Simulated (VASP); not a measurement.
Wanted: the native input for a VASP 6.6.1 run.

| Property | Result |
| --- | --- |
| Task | single point |
| Functional | PBE |
| Potentials or basis | VASP PAW PBE potentials, release 64 (Co, Pt, O) |
| Cutoff | 520 eV |
| k mesh | 18 × 18 × 18 |
| Occupations | gaussian, width 0.15 eV |
| Spin | no spin polarisation |
| Dipole correction | no |
| Further INCAR settings | ALGO = Fast; EDIFF = 1e-07; NBANDS = 24 |

The structure of CoPtO2 lies in POSCAR:

```
CoPtO2
1.0
    1.3845731292      0.7993836689      5.7822521208
   -1.3845731292      0.7993836689      5.7822521208
    0.0000000000     -1.5987673378      5.7822521208
Co Pt O
1 1 2
Direct
    0.5000000000      0.5000000000      0.5000000000
    0.0000000000      0.0000000000      0.0000000000
    0.8876528272      0.8876528272      0.8876528272
    0.1123471728      0.1123471728      0.1123471728
```

This cell differs from its parent crystal: strain -0.030 along x and y, -0.030 along z.

The input as run:

INCAR

```
PREC     = Accurate       # precision mode
ENCUT    = 520            # plane-wave cutoff, eV
EDIFF    = 1E-7           # SCF threshold, eV
ISMEAR   = 0              # smearing method
SIGMA    = 0.15           # smearing width, eV
LREAL    = F              # projectors in reciprocal space
LASPH    = T              # aspherical terms in the spheres
NELM     = 80             # most SCF steps
ALGO     = Fast           # electronic algorithm
ISIF     = 2              # what is computed and relaxed
LWAVE    = F              # write WAVECAR
LCHARG   = T              # write CHGCAR
GGA      = PE             # functional
LELF     = T              # ELF
LVHAR    = T            
NBANDS   = 24             # bands
```

KPOINTS

```
Automatic mesh
0
Gamma
  18 18 18
```

Potentials or basis: VASP PAW PBE potentials, release 64 (Co, Pt, O).

Run with:

```sh
$ cat potpaw_PBE.64/Co/POTCAR potpaw_PBE.64/Pt/POTCAR potpaw_PBE.64/O/POTCAR > POTCAR
$ mpirun -np 1 vasp_std > vasp.out
```

It gave:

| Quantity | Value |
| --- | --- |
| Pressure | 27.9 GPa |
| Largest force | 0.133 eV/Å |
| Band gap on the k mesh | zero (an odd number of electrons rules out a gap without spin polarisation) |

Caveat: the cell differs from its parent crystal (strain -0.030 along x and y, -0.030 along z); the stress differs along the axes, from 24 to 35 GPa; spin-orbit coupling is left out, which moves the levels of the heavy elements; an odd number of electrons without spin polarisation forces a metal; a magnetic or distorted state may lie lower; the run has no spin polarisation; semilocal functionals often make such compounds metallic where correlation or magnetic order opens a gap, which also shifts bond lengths.

Run time: 70 min on 1 thread of Oxide Virtual Turin-like Processor, on a shared host, peak memory 0.74 GiB.
